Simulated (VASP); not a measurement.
Nd2BeCl:

```
Nd Be Cl
1.0
     2.85586   -4.03467    0.00000
     2.85586    4.03467    0.00000
     0.00000    0.00000    4.19768
Nd Be Cl
2 1 1
Direct
  0.70205 0.29795 0.00000
  0.29795 0.70205 0.00000
  0.50000 0.50000 0.50000
  0.00000 0.00000 0.00000
```

The cell was generated, and may not be a known phase.

* Program: VASP 6.6.1
* Task: relaxation of cell and atoms
* Functional: PBE
* Potentials or basis: VASP PAW PBE potentials, release 64 (Nd_3, Be, Cl), 4f in core
* Cutoff: 600 eV
* k mesh: 4 × 4 × 5
* Occupations: gaussian, width 0.2 eV
* Spin: no spin polarisation

At the start: pressure 17.6 GPa; volume 24.18 Å³/atom.

How do energy, volume and symmetry change on relaxing?

Over 25 steps the energy falls by 611.8 meV/atom and the volume is 32.53 Å³/atom (+34.5 %); space group Cmmm (No. 65, to 0.1 Å) before and after.

Step by step:
```csv
step,energy change (eV),largest force (eV/Å),pressure (GPa),volume (Å³)
1,0.0000,2.7675,17.59,96.74
2,-1.4818,0.3747,-1.73,137.89
3,-1.6402,0.3762,1.42,122.18
4,-1.6427,0.4073,0.86,124.19
5,-1.6429,0.3997,1.02,123.60
6,-1.7268,0.5102,0.75,127.48
7,-1.9071,0.4889,0.01,139.19
8,-1.8458,0.5247,-0.56,162.94
9,-1.9532,0.2465,-0.38,148.01
10,-1.9951,0.1872,0.07,146.40
11,-2.0216,0.0788,0.76,144.04
12,-2.0399,0.1274,0.60,144.31
13,-2.0909,0.3136,0.12,145.01
14,-2.2157,0.5819,-0.70,145.81
15,-2.2792,0.3735,-1.76,144.88
16,-2.3074,0.4868,-1.28,145.81
17,-2.3167,0.4557,-1.44,145.65
18,-2.3347,0.3334,-1.38,143.93
19,-2.3355,0.3075,-1.36,143.55
20,-2.3602,0.2269,-0.89,141.25
21,-2.3778,0.0698,-0.04,137.63
22,-2.3928,0.0681,-0.06,136.61
23,-2.4291,0.0586,-0.04,133.52
24,-2.4375,0.0144,0.29,127.12
25,-2.4473,0.0372,0.08,130.11
```

Final structure:
```
Nd Be Cl
1.0
     3.66531   -5.10695    0.00000
     3.66531    5.10695    0.00000
     0.00000    0.00000    3.47536
Nd Be Cl
2 1 1
Direct
  0.73661 0.26339 0.00000
  0.26339 0.73661 0.00000
  0.50000 0.50000 0.50000
  0.00000 0.00000 0.00000
```

Caveat: the volume moved by over 15 % at a fixed basis, so the end points are rough; the run has no spin polarisation; the relaxation stopped at a loose force limit of 0.08 eV/Å, so its end isn't a converged minimum.

The PBE cell relaxation behind this (4 atoms in its input) took 23 min (wall time) on one MPI rank of AMD EPYC 7R43 (Zen 3). The command was `mpirun -np 1 vasp_std > vasp.out`. The host was shared with other jobs.
